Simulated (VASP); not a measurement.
# Lu (Fm-3m) in VASP: further runs

Runs on Lu. Level: r2SCAN. Tasks: single point, relaxation of cell and atoms.

Everything below comes from runs of VASP 6.6.1. Logs are shortened: lines on timing, memory, paths and dates and some standing lists are left out, and cuts for length are marked.

## 1. The cell of the first run

Symmetry: Fm-3m, No. 225, cubic system. The conventional cell has a = 4.886 Å, b = 4.886 Å, c = 4.886 Å, α = 90.00°, β = 90.00°, γ = 90.00°. Lu (site symmetry m-3m) has 12 Lu at 3.45 Å within 4.5 Å.

This isn't the form of Lu at room conditions, which is hcp.

## 2. Single point, r2SCAN

POSCAR

```
Lu
1.0
    0.0000000000      2.4428695126      2.4428695126
    2.4428695126      0.0000000000      2.4428695126
    2.4428695126      2.4428695126      0.0000000000
Lu
1
Direct
    0.0000000000      0.0000000000      0.0000000000
```

INCAR.step1

```
SYSTEM = Lu
PREC = Accurate ; ENCUT = 660
ISMEAR = 1 ; SIGMA = 0.05
LREAL = .False. ; LASPH = .True.
NELM = 120 ; NBANDS = 18
GGA = PE ; ALGO = Normal
EDIFF = 1E-5 ; LWAVE = .True.
LCHARG = .False. ; GGA_COMPAT = .False.
```

INCAR.step2

```
SYSTEM = Lu
PREC = Accurate ; ENCUT = 660
EDIFF = 1E-6 ; ISMEAR = 1
SIGMA = 0.05 ; LREAL = .False.
LASPH = .True. ; NELM = 120
ALGO = Normal ; ISIF = 2
LWAVE = .False. ; LCHARG = .False.
METAGGA = R2SCAN ; LMIXTAU = .True.
NBANDS = 18 ; ISTART = 1
GGA_COMPAT = .False.
```

KPOINTS

```
regular mesh
0
Gamma
  8 8 8
  0 0 0
```

Potentials or basis: VASP PAW PBE potentials, release 64 (Lu).

Run with:

```
cat potpaw_PBE.64/Lu/POTCAR > POTCAR
cp INCAR.step1 INCAR
mpirun -np 1 vasp_std > vasp.out
cp INCAR.step2 INCAR
mpirun -np 1 vasp_std > vasp.out
```

OUTCAR:

```text
SYSTEM = Lu
   PREC = Accurate
   ENCUT = 660
   EDIFF = 1E-6
   ISMEAR = 1
   LREAL = .False.
   LASPH = .True.
   NELM = 120
   ISIF = 2
   METAGGA = R2SCAN
   ISTART = 1

 ion  position               nearest neighbor table
   1  0.000  0.000  0.000-

  LATTYP: Found a face centered cubic cell.
 ALAT       =     4.8857390252

  Lattice vectors:

 A1 = (   0.0000000000,   2.4428695126,   2.4428695126)
 A2 = (   2.4428695126,   0.0000000000,   2.4428695126)
 A3 = (   2.4428695126,   2.4428695126,   0.0000000000)

Analysis of symmetry for initial positions (statically):
=====================================================================
 Subroutine PRICEL returns:
 Original cell was already a primitive cell.

 Routine SETGRP: Setting up the symmetry group for a
 face centered cubic supercell.

 Subroutine GETGRP returns: Found 48 space group operations
 (whereof 48 operations were pure point group operations)
 out of a pool of 48 trial point group operations.

The static configuration has the point symmetry O_h .

Analysis of symmetry for dynamics (positions and initial velocities):
=====================================================================
 Subroutine PRICEL returns:
 Original cell was already a primitive cell.

 Routine SETGRP: Setting up the symmetry group for a
 face centered cubic supercell.

 Subroutine GETGRP returns: Found 48 space group operations
 (whereof 48 operations were pure point group operations)
 out of a pool of 48 trial point group operations.

The dynamic configuration has the point symmetry O_h .

 Subroutine INISYM returns: Found 48 space group operations
 (whereof 48 operations are pure point group operations),
 and found     1 'primitive' translations

----------------------------------------------------------------------------------------

                                     Primitive cell

  volume of cell :      29.1562

  direct lattice vectors                    reciprocal lattice vectors
     0.000000000  2.442869513  2.442869513    -0.204677326  0.204677326  0.204677326
     2.442869513  0.000000000  2.442869513     0.204677326 -0.204677326  0.204677326
     2.442869513  2.442869513  0.000000000     0.204677326  0.204677326 -0.204677326

  length of vectors
     3.454739196  3.454739196  3.454739196     0.354511528  0.354511528  0.354511528

  position of ions in fractional coordinates (direct lattice)
     0.000000000  0.000000000  0.000000000

  ion indices of the primitive-cell ions
   primitive index   ion index
                 1           1

----------------------------------------------------------------------------------------

 KPOINTS: regular mesh

Automatic generation of k-mesh.
 Grid dimensions read from file:
 generate k-points for:    8    8    8

 Generating k-lattice:

  Cartesian coordinates                     Fractional coordinates (reciprocal lattice)
    -0.025584666  0.025584666  0.025584666     0.125000000  0.000000000  0.000000000
     0.025584666 -0.025584666  0.025584666     0.000000000  0.125000000  0.000000000
     0.025584666  0.025584666 -0.025584666     0.000000000  0.000000000  0.125000000

  Length of vectors
     0.044313941  0.044313941  0.044313941

  Shift w.r.t. Gamma in fractional coordinates (k-lattice)
     0.000000000  0.000000000  0.000000000

 Subroutine IBZKPT returns following result:
 ===========================================

 Found     29 irreducible k-points:

 Following reciprocal coordinates:
            Coordinates               Weight
  0.000000  0.000000  0.000000      1.000000
  0.125000  0.000000  0.000000      8.000000
  0.250000  0.000000  0.000000      8.000000
  0.375000  0.000000  0.000000      8.000000
  0.500000  0.000000  0.000000      4.000000
  0.125000  0.125000  0.000000      6.000000
[... 16 lines left out ...]
  0.500000  0.250000  0.125000     48.000000
 -0.375000  0.250000  0.125000     24.000000
 [... further k-points ...]
   k-points           NKPTS =     29   k-points in BZ     NKDIM =     29   number of bands    NBANDS=     18
   number of dos      NEDOS =    301   number of ions     NIONS =      1
   total plane-waves  NPLWV =  27000
   dimension x,y,z NGX =    30 NGY =   30 NGZ =   30
   dimension x,y,z NGXF=    60 NGYF=   60 NGZF=   60
   ions per type =               1
   NGX,Y,Z   is equivalent  to a cutoff of  14.44, 14.44, 14.44 a.u.
   NGXF,Y,Z  is equivalent  to a cutoff of  28.87, 28.87, 28.87 a.u.
 SYSTEM =  Lu
   PREC   = accura    normal or accurate (medium, high low for compatibility)
   ISTART =      1    job   : 0-new  1-cont  2-samecut
   ICHARG =      0    charge: 1-file 2-atom 10-const
   ISPIN  =      1    spin polarized calculation?
   LNONCOLLINEAR =      F non collinear calculations
   LSORBIT =      F    spin-orbit coupling
   LASPH  =      T    aspherical Exc in radial PAW
   ENCUT  =  660.0 eV  48.51 Ry    6.96 a.u.   7.24  7.24  7.24*2*pi/ulx,y,z
   NELM   =    120;   NELMIN=  2; NELMDL=  0     # of ELM steps
   EDIFF  = 0.1E-05   stopping-criterion for ELM
   LREAL  =      F    real-space projection
[... 7 lines left out ...]
   TEBEG  =    0.0;   TEEND  =   0.0 temperature during run
   PSTRESS=    0.0 pullay stress
   NELECT =      25.0000    total number of electrons
   NUPDOWN=      -1.0000    fix difference up-down
   EMIN   =  10.00;   EMAX   =-10.00  energy-range for DOS
   EFERMI =   0.00;   METHOD = LEGACY
   ISMEAR =     1;   SIGMA  =   0.05  broadening in eV -4-tet -1-fermi 0-gaus
   EFERMI_NEDOS =   21; number of points for ismear=-14 and -15
   IALGO  =     38    algorithm
   IMIX   =      4    mixing-type and parameters
     AMIX     =   0.40;   BMIX     =  1.00
     AMIX_MAG =   1.60;   BMIX_MAG =  1.00
  volume/ion in A,a.u.               =      29.16       196.76
  Fermi-wavevector in a.u.,A,eV,Ry     =   1.555289  2.939071 32.911477  2.418925
  Thomas-Fermi vector in A             =   2.659252
   LORBIT       =      0    0 simple, 1 ext, 2 COOP (PROOUT), +10 PAW based schemes
   METAGGA = R2SCAN    functional components
   LHFCALC =     F    Hartree Fock is set to
   AEXX    =    0.0000 exact exchange contribution
   IVDW    =     0    specifies the selected vdW correction
   LEPSILON=     F    determine dielectric tensor
   LRPA    =     F    only Hartree local field effects (RPA)
 non-spin polarized calculation
 Methfessel and Paxton  Order N= 1 SIGMA  =   0.05
  energy-cutoff  :      660.00
  volume of cell :       29.16
 maximum number of plane-waves:      1139
 NGX is ok and might be reduce to    30

 number of electron      24.9999996 magnetization

 Free energy of the ion-electron system (eV)
  ---------------------------------------------------
  ext. energy  EPLUGINS =         0.00000000
  ---------------------------------------------------
  free energy    TOTEN  =       -37.99600273 eV

  energy without entropy =      -37.99672546  energy(sigma->0) =      -37.99624364

 E-fermi :   2.2348     XC(G=0): -11.6053

 val. band max:        2.1677661808   @ k =  -0.2500   0.3750   0.1250
 cond. band min:       2.2463943743   @ k =   0.3750   0.2500   0.0000
 fundamental gap:      0.0786281936
 Fermi energy:         2.2347699158

 k-point     1 :       0.0000    0.0000    0.0000
  band No.  band energies     occupation
      1     -55.7203      2.00000
      2     -25.4799      2.00000
      3     -25.4799      2.00000
      4     -25.4799      2.00000
      5      -4.1454      2.00000
      6      -3.0168      2.00000
[... 10 lines left out ...]
     17       7.2285      0.00000
     18      12.8518      0.00000

 k-point     2 :       0.1250    0.0000    0.0000
  band No.  band energies     occupation
      1     -55.7156      2.00000
      2     -25.5574      2.00000
      3     -25.4899      2.00000
      4     -25.4899      2.00000
      5      -3.7016      2.00000
      6      -3.0084      2.00000
[... 10 lines left out ...]
     17       7.0136      0.00000
     18      13.7887      0.00000

 k-point     3 :       0.2500    0.0000    0.0000
  band No.  band energies     occupation
      1     -55.7044      2.00000
      2     -25.7396      2.00000
      3     -25.5137      2.00000
      4     -25.5137      2.00000
      5      -2.9943      2.00000
      6      -2.9636      2.00000
[... 10 lines left out ...]
     17       7.1696      0.00000
     18      12.7193      0.00000

 k-point     4 :       0.3750    0.0000    0.0000
  band No.  band energies     occupation
      1     -55.6932      2.00000
      2     -25.9156      2.00000
      3     -25.5374      2.00000
      4     -25.5374      2.00000
      5      -2.9975      2.00000
      6      -2.9585      2.00000
[... 10 lines left out ...]
     17       8.2545      0.00000
     18      11.4652      0.00000

 k-point     5 :       0.5000    0.0000    0.0000
  band No.  band energies     occupation
      1     -55.6886      2.00000
      2     -25.9867      2.00000
      3     -25.5471      2.00000
      4     -25.5471      2.00000
      5      -3.0010      2.00000
      6      -2.9678      2.00000
[... 10 lines left out ...]
     17       8.9892      0.00000
     18      10.9524      0.00000

 k-point     6 :       0.1250    0.1250    0.0000
  band No.  band energies     occupation
      1     -55.7141      2.00000
      2     -25.5555      2.00000
      3     -25.5068      2.00000
      4     -25.5068      2.00000
      5      -3.5544      2.00000
      6      -3.0049      2.00000
[... 10 lines left out ...]
     17       7.4521      0.00000
     18      14.2125      0.00000

 k-point     7 :       0.2500    0.1250    0.0000
  band No.  band energies     occupation
      1     -55.7051      2.00000
      2     -25.6902      2.00000
      3     -25.5356      2.00000
      4     -25.5281      2.00000
      5      -2.9887      2.00000
      6      -2.9652      2.00000
[... 10 lines left out ...]
     17       7.7173      0.00000
     18      14.0843      0.00000

 k-point     8 :       0.3750    0.1250    0.0000
  band No.  band energies     occupation
      1     -55.6939      2.00000
      2     -25.8576      2.00000
      3     -25.5613      2.00000
      4     -25.5592      2.00000
      5      -2.9866      2.00000
      6      -2.9542      2.00000
[... 10 lines left out ...]
     17       8.5498      0.00000
     18      12.2438      0.00000
[... 229 lines left out ...]
     17       9.2850      0.00000
     18      10.4808      0.00000

 k-point    20 :      -0.3750    0.3750    0.0000
  band No.  band energies     occupation
      1     -55.6790      2.00000
      2     -25.8731      2.00000
      3     -25.7719      2.00000
      4     -25.6234      2.00000
      5      -2.9719      2.00000
      6      -2.9586      2.00000
[... 10 lines left out ...]
     17       8.6654      0.00000
     18      11.3623      0.00000

 k-point    21 :       0.5000    0.5000    0.0000
  band No.  band energies     occupation
      1     -55.6782      2.00000
      2     -25.9551      2.00000
      3     -25.6614      2.00000
      4     -25.6614      2.00000
      5      -2.9628      2.00000
      6      -2.9516      2.00000
[... 10 lines left out ...]
     17       9.4979      0.00000
     18      10.9701      0.00000

 k-point    22 :       0.3750    0.2500    0.1250
  band No.  band energies     occupation
      1     -55.6961      2.00000
      2     -25.7831      2.00000
      3     -25.6068      2.00000
      4     -25.5448      2.00000
      5      -2.9696      2.00000
      6      -2.9668      2.00000
[... 10 lines left out ...]
     17       8.5677      0.00000
     18      13.6693      0.00000

 k-point    23 :       0.5000    0.2500    0.1250
  band No.  band energies     occupation
      1     -55.6871      2.00000
      2     -25.8768      2.00000
      3     -25.6626      2.00000
      4     -25.5736      2.00000
      5      -2.9743      2.00000
      6      -2.9665      2.00000
[... 10 lines left out ...]
     17       9.5422      0.00000
     18      11.4592      0.00000

 k-point    24 :      -0.3750    0.2500    0.1250
  band No.  band energies     occupation
      1     -55.6833      2.00000
      2     -25.9167      2.00000
      3     -25.6803      2.00000
      4     -25.5892      2.00000
      5      -2.9757      2.00000
      6      -2.9733      2.00000
[... 10 lines left out ...]
     17       9.7941      0.00000
     18      10.2007      0.00000

 [... further k-points ...]
[... 5 lines left out ...]
  --------------------------------------------------------------------------------------
  -------------------------------------------------------------------------------------
  Total        0.0414015      0.0414015      0.0414015      0.0000000     -0.0000000      0.0000000
  in kB        2.2750751      2.2750751      2.2750751      0.0000000     -0.0000000      0.0000000
  external PRESSURE =       2.2750751 kB  Pullay stress =       0.0000000 kB

 VOLUME and BASIS-vectors are now :
 -----------------------------------------------------------------------------
  energy-cutoff  :      660.00
  volume of cell :       29.16
      direct lattice vectors                 reciprocal lattice vectors
     0.000000000  2.442869513  2.442869513    -0.204677326  0.204677326  0.204677326
     2.442869513  0.000000000  2.442869513     0.204677326 -0.204677326  0.204677326
     2.442869513  2.442869513  0.000000000     0.204677326  0.204677326 -0.204677326

 POSITION                                       TOTAL-FORCE (eV/Angst)
 -----------------------------------------------------------------------------------
      0.00000      0.00000      0.00000         0.000000     -0.000000     -0.000000
 -----------------------------------------------------------------------------------
    total drift:                               -0.000000     -0.000000     -0.000000

  FREE ENERGIE OF THE ION-ELECTRON SYSTEM (eV)
  ---------------------------------------------------
  free  energy   TOTEN  =       -37.9960027329 eV

  energy  without entropy=      -37.9967254551  energy(sigma->0) =      -37.99624364
```

It took 2.1 min on 1 thread of Intel Xeon (Emerald Rapids), shared host; peak memory 0.19 GiB.

What came out:

```
Free energy            : -37.9960 eV
Pressure               : 0.2 GPa
Band gap on the k mesh : zero (an odd number of electrons rules out a gap without spin polarisation)
```

Levels at points of the mesh, in eV from the Fermi level:
| k point | band 10 | band 11 | band 12 | band 13 | band 14 | band 15 |
| --- | --- | --- | --- | --- | --- | --- |
| (0.00, 0.00, 0.00) | -5.12 | -5.12 | -5.12 | 2.50 | 2.50 | 2.50 |
| (0.50, 0.00, 0.00) | -5.14 | -5.12 | -2.63 | 0.13 | 2.26 | 2.26 |
| (0.50, 0.50, 0.00) | -5.15 | -5.15 | -2.09 | -0.79 | 1.84 | 6.79 |

Caveat: the PAW data sets were made with another functional, which shifts forces and pressure a little; spin-orbit coupling is left out, which moves the levels of the heavy elements.

## 3. Single point, r2SCAN

This run uses another cell than the first one, of 25.89 Å³/atom.

POSCAR

```
Lu
1.0
    0.0000000000      2.3479616307      2.3479616307
    2.3479616307      0.0000000000      2.3479616307
    2.3479616307      2.3479616307      0.0000000000
Lu
1
Direct
    0.0000000000      0.0000000000      0.0000000000
```

INCAR.step1

```
SYSTEM = Lu
PREC     = Accurate       ! precision mode
ENCUT    = 660            ! plane-wave cutoff, eV
ISMEAR   = 1              ! smearing method
SIGMA    = 0.05           ! smearing width, eV
LREAL    = .FALSE.        ! projectors in reciprocal space
LASPH    = .TRUE.         ! aspherical terms in the spheres
NELM     = 120            ! most SCF steps
NBANDS   = 18             ! bands
GGA      = PE             ! functional
ALGO     = Normal         ! electronic algorithm
EDIFF    = 1E-5           ! SCF threshold, eV
LWAVE    = .TRUE.         ! write WAVECAR
LCHARG   = .FALSE.        ! write CHGCAR
GGA_COMPAT= .FALSE.
```

INCAR.step2

```
SYSTEM = Lu
PREC     = Accurate       ! precision mode
ENCUT    = 660            ! plane-wave cutoff, eV
EDIFF    = 1E-6           ! SCF threshold, eV
ISMEAR   = 1              ! smearing method
SIGMA    = 0.05           ! smearing width, eV
LREAL    = .FALSE.        ! projectors in reciprocal space
LASPH    = .TRUE.         ! aspherical terms in the spheres
NELM     = 120            ! most SCF steps
ALGO     = Normal         ! electronic algorithm
ISIF     = 2              ! what is computed and relaxed
LWAVE    = .FALSE.        ! write WAVECAR
LCHARG   = .FALSE.        ! write CHGCAR
METAGGA  = R2SCAN         ! meta-GGA
LMIXTAU  = .TRUE.       
NBANDS   = 18             ! bands
ISTART   = 1            
GGA_COMPAT= .FALSE.
```

KPOINTS

```
Automatic mesh
0
G
  8 8 8
  0 0 0
```

Potentials or basis: VASP PAW PBE potentials, release 64 (Lu).

Run with:

```
cat potpaw_PBE.64/Lu/POTCAR > POTCAR
cp INCAR.step1 INCAR
mpirun -np 1 vasp_std > vasp.out
cp INCAR.step2 INCAR
mpirun -np 1 vasp_std > vasp.out
```

It took 2 min on 1 thread of Intel Xeon Platinum 8488C (Sapphire Rapids), shared host; peak memory 0.18 GiB.

It converged, with:

```
Free energy            : -37.9426 eV
Pressure               : 5.5 GPa
Band gap on the k mesh : zero (an odd number of electrons rules out a gap without spin polarisation)
```

Levels at points of the mesh, in eV from the Fermi level:
| k point | band 10 | band 11 | band 12 | band 13 | band 14 | band 15 |
| --- | --- | --- | --- | --- | --- | --- |
| (0.00, 0.00, 0.00) | -4.92 | -4.92 | -4.92 | 2.59 | 2.59 | 2.59 |
| (0.50, 0.00, 0.00) | -4.94 | -4.91 | -2.86 | 0.48 | 2.31 | 2.31 |
| (0.50, 0.50, 0.00) | -4.96 | -4.95 | -2.47 | -1.11 | 2.43 | 7.52 |

Caveat: the cell stands under pressure; the PAW data sets were made with another functional, which shifts forces and pressure a little; spin-orbit coupling is left out, which moves the levels of the heavy elements.

## 4. Single point, r2SCAN

This run uses another cell than the first one, of 24.13 Å³/atom.

POSCAR

```
Lu
1.0
    0.0000000000      2.2936453642      2.2936453642
    2.2936453642      0.0000000000      2.2936453642
    2.2936453642      2.2936453642      0.0000000000
Lu
1
Direct
    0.0000000000      0.0000000000      0.0000000000
```

INCAR.step1

```
SYSTEM = Lu
  PREC = Accurate
  ENCUT = 660
  ISMEAR = 1
  SIGMA = 0.05
  LREAL = .FALSE.
  LASPH = .TRUE.
  NELM = 120
  NBANDS = 18
  GGA = PE
  ALGO = Normal
  EDIFF = 1E-5
  LWAVE = .TRUE.
  LCHARG = .FALSE.
  GGA_COMPAT = .FALSE.
```

INCAR.step2

```
SYSTEM = Lu
  PREC = Accurate
  ENCUT = 660
  EDIFF = 1E-6
  ISMEAR = 1
  SIGMA = 0.05
  LREAL = .FALSE.
  LASPH = .TRUE.
  NELM = 120
  ALGO = Normal
  ISIF = 2
  LWAVE = .FALSE.
  LCHARG = .FALSE.
  METAGGA = R2SCAN
  LMIXTAU = .TRUE.
  NBANDS = 18
  ISTART = 1
  GGA_COMPAT = .FALSE.
```

KPOINTS

```
regular mesh
0
G
  8 8 8
  0 0 0
```

Run with:

```
cat potpaw_PBE.64/Lu/POTCAR > POTCAR
cp INCAR.step1 INCAR
mpirun -np 1 vasp_std > vasp.out
cp INCAR.step2 INCAR
mpirun -np 1 vasp_std > vasp.out
```

Wall time 76 s (1 thread of Intel Xeon 8481C, shared host); peak memory 0.19 GiB.

It converged, with:

```
Free energy            : -37.8526 eV
Pressure               : 10.7 GPa
Band gap on the k mesh : zero (an odd number of electrons rules out a gap without spin polarisation)
```

Levels at points of the mesh, in eV from the Fermi level:
| k point | band 10 | band 11 | band 12 | band 13 | band 14 | band 15 |
| --- | --- | --- | --- | --- | --- | --- |
| (0.00, 0.00, 0.00) | -4.81 | -4.81 | -4.81 | 2.65 | 2.65 | 2.65 |
| (0.50, 0.00, 0.00) | -4.84 | -4.81 | -2.99 | 0.79 | 2.34 | 2.34 |
| (0.50, 0.50, 0.00) | -4.86 | -4.85 | -2.70 | -1.31 | 2.87 | 7.99 |

Caveat: the cell stands under pressure; the PAW data sets were made with another functional, which shifts forces and pressure a little; spin-orbit coupling is left out, which moves the levels of the heavy elements.

(Continued in part 2 of 2.)

The gap in the log of VASP goes by the Fermi energy; the results here count the filled bands.